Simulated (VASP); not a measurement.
A run of VASP 6.6.1:

The input INCAR:

```
SYSTEM = Te2Mo
ALGO = Normal
DIPOL = 0.5 0.5 0.284
EDIFF = 1E-6
ENCUT = 400
GGA = PS
GGA_COMPAT = .FALSE.
IDIPOL = 3
ISIF = 2
ISMEAR = 0
IVDW = 12
LASPH = .TRUE.
LCHARG = .FALSE.
LDIPOL = .TRUE.
LREAL = .FALSE.
LWAVE = .FALSE.
NBANDS = 20
NELM = 120
NELMDL = -8
PREC = Accurate
SIGMA = 0.03
```

Contents of KPOINTS:

```
k-points
0
G
  12 12 1
  0 0 0
```

POSCAR

```
Te2Mo
1.0
    3.4439765353      0.0000000000      0.0000000000
   -1.7219882677      2.9825711696      0.0000000000
    0.0000000000      0.0000000000     31.0400000020
Te Mo
2 1
Direct
    0.6666666667      0.3333333333      0.2253270923
    0.6666666667      0.3333333333      0.3423275468
    0.3333333333      0.6666666667      0.2838273196
```

Potentials or basis: VASP PAW PBE potentials, release 64 (Te, Mo_sv).

The run is started by

```bash
$ cat potpaw_PBE.64/Te/POTCAR potpaw_PBE.64/Mo_sv/POTCAR > POTCAR
$ mpirun -np 1 vasp_std > vasp.out
```

Hardware: 1 thread of Intel Xeon 8481C, with other jobs on the host.

Problem. How long does it take, and how much memory?

Solution. Run time: 3.6 min on 1 thread of Intel Xeon 8481C (shared host), peak memory 0.38 GiB. Counts: scf iterations 27, k points 19.
